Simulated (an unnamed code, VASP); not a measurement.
BeSe5 in VASP and in the unnamed code

INCAR

```
SYSTEM = BeSe5
PREC = Accurate
ENCUT = 600
EDIFF = 1E-6
ISMEAR = 0
SIGMA = 0.1
LREAL = .FALSE.
LASPH = .TRUE.
NELM = 80
ALGO = Normal
ISIF = 3
LWAVE = .FALSE.
LCHARG = .FALSE.
GGA = PE
IBRION = 2
NSW = 100
EDIFFG = -0.01
```

Contents of KPOINTS:

```
Automatic mesh
0
G
  6 6 14
  0 0 0
```

File POSCAR:

```
BeSe5
1.0
    9.2722825298      0.0000000000      0.0000000000
   -4.6361412649      8.0300322219      0.0000000000
    0.0000000000      0.0000000000      2.6704543522
Be Se
1 5
Direct
    0.0000000000      0.0000000000      0.0000000000
    0.3333333333      0.6666666667      0.0000000000
    0.6666666667      0.3333333333      0.0000000000
    0.5000000000      0.0000000000      0.0000000000
    0.0000000000      0.5000000000      0.0000000000
    0.5000000000      0.5000000000      0.0000000000
```

Input for the unnamed code:

```yaml
crystal:
  lattice:
    - [9.2722825298, 0.0, 0.0]
    - [-4.6361412649, 8.0300322219, 0.0]
    - [0.0, 0.0, 2.6704543522]
  atoms:
    - { symbol: Be, position: [0.0, 0.0, 0.0] }
    - { symbol: Se, position: [0.3333333333, 0.6666666667, 0.0] }
    - { symbol: Se, position: [0.6666666667, 0.3333333333, 0.0] }
    - { symbol: Se, position: [0.5, 0.0, 0.0] }
    - { symbol: Se, position: [0.0, 0.5, 0.0] }
    - { symbol: Se, position: [0.5, 0.5, 0.0] }
basis:
  ecutwfc: 420
kpoints:
  mp_grid: { grid: [6, 6, 14] }
hamiltonian:
  xc: pbe
scf:
  occupations: { method: gaussian, width: 0.1 }
output:
  forces: true
  stress: true
  eigenvalues: true
relax:
  adjacent_minimum: "off"
  f_tol: 0.01
  max_steps: 80
  cell: { stress_tol: 0.05 }
```

Alike in both runs: task relaxation of cell and atoms; functional PBE; k mesh 6 × 6 × 14; occupations gaussian, width 0.1 eV; no spin polarisation.

```csv
,VASP,unnamed code
version,VASP 6.6.1,unnamed code
potentials or method,"VASP PAW PBE potentials, release 64 (Be, Se)","scalar-relativistic, plane waves, PAW"
plane-wave cutoff (eV),600,420
valence electrons in the cell,32,82
```

```csv
,VASP,unnamed code,unnamed code less VASP
"gap on the k mesh at the Fermi level, each at its own relaxed structure (eV)",none,none,-
relaxed volume (Å³/atom),33.14,33.14,+0.002
relaxed length of the cell vector where the two differ most in proportion (Å),2.676,2.676,-0.0008
```

A gap of «none» marks a metal or a gap that the smearing closes. VASP's potentials hold 32 valence electrons a cell and the unnamed code's 82, so a difference there can come from the potentials and not from the codes.

How long it took:

- unnamed code: 71 s of wall time on 1 thread of an Intel Xeon at 2.8 GHz (Skylake/Cascade Lake), started by `dft run input.yaml --threads 1 --pin off --max-ram 2560MiB --backend cpu --events-out ev --progress --plain --runs-dir out`.

Each time is that of a single run on a host shared with other jobs, which can slow it. The unnamed code's time covers its whole relaxation, of 3 steps. The unnamed code was a development build.
